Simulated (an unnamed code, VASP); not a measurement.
# Two plane-wave programs on AlPt

```
Al Pt
1.0
     0.00000    2.48528    2.48528
     2.48528    0.00000    2.48528
     2.48528    2.48528    0.00000
Al Pt
1 1
Direct
  0.50000 0.50000 0.50000
  0.00000 0.00000 0.00000
```

Change from the starting cell: species swapped into the PbSe type (Fm-3m, No. 225).

Alike in both runs: task single point; functional PBE; k mesh 6 × 6 × 6; occupations gaussian, width 0.1 eV; no spin polarisation.

|  | VASP | unnamed code |
| --- | --- | --- |
| version | VASP 6.6.1 | unnamed code |
| potentials or method | VASP PAW PBE potentials, release 64 (Al, Pt) | scalar-relativistic, plane waves, PAW |
| plane-wave cutoff (eV) | 500 | 420 |
| valence electrons in the cell | 13 | 21 |

|  | VASP | unnamed code | unnamed code less VASP |
| --- | --- | --- | --- |
| gap on the k mesh at the Fermi level (eV) | none | none | - |
| pressure (GPa) | 16.3 | 16.3 | +0.03 |

A gap of «none» marks a metal or a gap that the smearing closes. VASP's potentials hold 13 valence electrons a cell and the unnamed code's 21, so a difference there can come from the potentials and not from the codes.

The k mesh is coarse, so the values compare programs but aren't converged. Neither program's run includes spin-orbit coupling.

How long it took:

- unnamed code: 0.58 s of wall time on 1 thread of an Intel Xeon Platinum 8375C (Ice Lake), started by `dft run input.yaml --threads 1 --pin off --max-ram 2560MiB --backend cpu --events-out ev --progress --plain --runs-dir out`.

Each run was timed once on a shared host, so it is rough. A run may also have computed things that aren't shown. The unnamed code was a development build. These times show the scale of the cost.
